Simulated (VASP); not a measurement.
# Co (P6_3/mmc) in VASP: further runs, part 2 of 2

VASP 6.6.1. Earlier steps stand in the parts before.

## (4) Single point, PBE, collinear spin, ferromagnetic start (9.98 Å³/atom)

This run uses another cell than the first one, of 9.98 Å³/atom.

INCAR

```
SYSTEM = Co
ALGO     = Normal         ! electronic algorithm
EDIFF    = 1E-6           ! SCF threshold, eV
ENCUT    = 520            ! plane-wave cutoff, eV
GGA      = PE             ! functional
ISIF     = 2              ! what is computed and relaxed
ISMEAR   = -1             ! smearing method
ISPIN    = 2              ! spin polarisation
LASPH    = .True.         ! aspherical terms in the spheres
LCHARG   = .False.        ! write CHGCAR
LMAXMIX  = 4              ! l up to which the mixer works
LORBIT   = 11             ! projections on sites
LREAL    = .False.        ! projectors in reciprocal space
LWAVE    = .False.        ! write WAVECAR
MAGMOM   = 1.69 1.69      ! initial moments
NBANDS   = 20             ! bands
NELM     = 150            ! most SCF steps
PREC     = Accurate       ! precision mode
SIGMA    = 0.05           ! smearing width, eV
```

KPOINTS

```
k-points
0
Gamma
  24 24 13
  0 0 0
```

POSCAR

```
Co
1.0
    2.4251717691      0.0000000000      0.0000000000
   -1.2125858845      2.1002603606      0.0000000000
    0.0000000000      0.0000000000      3.9173784389
Co
2
Direct
    0.3333333333      0.6666666667      0.2500000000
    0.6666666667      0.3333333333      0.7500000000
```

Potentials or basis: VASP PAW PBE potentials, release 64 (Co).

Command:

```bash
$ cat potpaw_PBE.64/Co/POTCAR > POTCAR
$ mpirun -np 1 vasp_std > vasp.out
```

OUTCAR:

```text
SYSTEM = Co
   EDIFF = 1E-6
   ENCUT = 520
   GGA = PE
   ISIF = 2
   ISMEAR = -1
   ISPIN = 2
   LASPH = .True.
   LORBIT = 11
   LREAL = .False.
   NELM = 150
   PREC = Accurate

 ion  position               nearest neighbor table
   1  0.333  0.667  0.250-   2 2.41   2 2.41   2 2.41   2 2.41   2 2.41   2 2.41
   2  0.667  0.333  0.750-   1 2.41   1 2.41   1 2.41   1 2.41   1 2.41   1 2.41

  LATTYP: Found a hexagonal cell.
 ALAT       =     2.4251717691
 C/A-ratio  =     1.6152993734

  Lattice vectors:

 A1 = (   2.4251717691,   0.0000000000,   0.0000000000)
 A2 = (  -1.2125858845,   2.1002603606,   0.0000000000)
 A3 = (   0.0000000000,   0.0000000000,   3.9173784389)

Analysis of symmetry for initial positions (statically):
=====================================================================
 Subroutine PRICEL returns:
 Original cell was already a primitive cell.

 Routine SETGRP: Setting up the symmetry group for a
 hexagonal supercell.

 Subroutine GETGRP returns: Found 24 space group operations
 (whereof 12 operations were pure point group operations)
 out of a pool of 24 trial point group operations.

The static configuration has the point symmetry D_3d.
[... 747 lines left out ...]
      3      10.3415      1.00000
      4      10.3552      1.00000
      5      10.3552      1.00000
      6      10.7712      1.00000
[... 541 lines left out ...]
     19      36.0519      0.00000
     20      37.8210      0.00000

 [... further k-points ...]
[... 5 lines left out ...]
  --------------------------------------------------------------------------------------
  -------------------------------------------------------------------------------------
  Total        2.5849323      2.5849323      2.5960971      0.0000000     -0.0000000      0.0000000
  in kB      207.5623579    207.5623579    208.4588571      0.0000000     -0.0000000      0.0000000
  external PRESSURE =     207.8611910 kB  Pullay stress =       0.0000000 kB

 VOLUME and BASIS-vectors are now :
 -----------------------------------------------------------------------------
  energy-cutoff  :      520.00
  volume of cell :       19.95
      direct lattice vectors                 reciprocal lattice vectors
     2.425171769  0.000000000  0.000000000     0.412341927  0.238065722  0.000000000
    -1.212585884  2.100260361  0.000000000     0.000000000  0.476131445  0.000000000
     0.000000000  0.000000000  3.917378439     0.000000000  0.000000000  0.255272758

 POSITION                                       TOTAL-FORCE (eV/Angst)
 -----------------------------------------------------------------------------------
     -0.00000      1.40017      0.97934        -0.000000      0.000000      0.000000
      1.21259      0.70009      2.93803         0.000000      0.000000      0.000000
 -----------------------------------------------------------------------------------
    total drift:                                0.000000     -0.000000     -0.000000

  FREE ENERGIE OF THE ION-ELECTRON SYSTEM (eV)
  ---------------------------------------------------
  free  energy   TOTEN  =       -13.9763362746 eV

  energy  without entropy=      -13.9631844578  energy(sigma->0) =      -13.96976037

 total charge

# of ion       s       p       d       tot
------------------------------------------
    1        0.525   0.599   7.327   8.451
    2        0.525   0.599   7.327   8.451
--------------------------------------------------
tot          1.051   1.197  14.654  16.902

 magnetization (x)

# of ion       s       p       d       tot
------------------------------------------
    1       -0.016  -0.056   1.612   1.540
    2       -0.016  -0.056   1.612   1.540
--------------------------------------------------
tot         -0.032  -0.112   3.225   3.081
```

OSZICAR:

```text
N       E                     dE             d eps       ncg     rms          rms(c)
DAV:   1     0.853061317277E+02    0.85306E+02   -0.78816E+03 36216   0.122E+03
DAV:   2    -0.113872265988E+02   -0.96693E+02   -0.86876E+02 34676   0.219E+02
DAV:   3    -0.159672988395E+02   -0.45801E+01   -0.43921E+01 38708   0.573E+01
DAV:   4    -0.160360368693E+02   -0.68738E-01   -0.68682E-01 42020   0.620E+00
DAV:   5    -0.160380395997E+02   -0.20027E-02   -0.20026E-02 39628   0.102E+00    0.161E+01
DAV:   6    -0.142789619464E+02    0.17591E+01   -0.62412E+00 39088   0.533E+01    0.668E+00
DAV:   7    -0.140152159180E+02    0.26375E+00   -0.89982E-01 41736   0.181E+01    0.406E+00
DAV:   8    -0.139910422181E+02    0.24174E-01   -0.15991E-02 44700   0.128E+00    0.208E+00
DAV:   9    -0.139757715632E+02    0.15271E-01   -0.21935E-03 58752   0.864E-01    0.595E-01
DAV:  10    -0.139762377045E+02   -0.46614E-03   -0.15546E-03 48664   0.588E-01    0.122E-01
DAV:  11    -0.139763371234E+02   -0.99419E-04   -0.13047E-04 47232   0.143E-01    0.283E-02
DAV:  12    -0.139763354840E+02    0.16394E-05   -0.57769E-06 40616   0.207E-02    0.151E-02
DAV:  13    -0.139763362746E+02   -0.79058E-06   -0.19894E-06 30852   0.193E-02
   1 F= -.13976336E+02 E0= -.13969760E+02  d E =-.131518E-01  mag=     3.0734
```

Run time: 2 min. Hardware: 1 thread of Intel Xeon 6975P-C (Granite Rapids), shared host; peak memory 0.32 GiB.

What came out:

```yaml
Free_energy: -13.9763 eV
Pressure: 20.8 GPa
Net_moment: 3.07 μB per cell
Site_moments: Co +1.54 μB
Valence_electrons_inside_the_program's_atomic_spheres: Co 8.45
```

Stress tensor (GPa, compression positive):
```
20.76  0.00  0.00
 0.00 20.76  0.00
 0.00  0.00 20.85
```

Caveat: the cell stands under pressure.
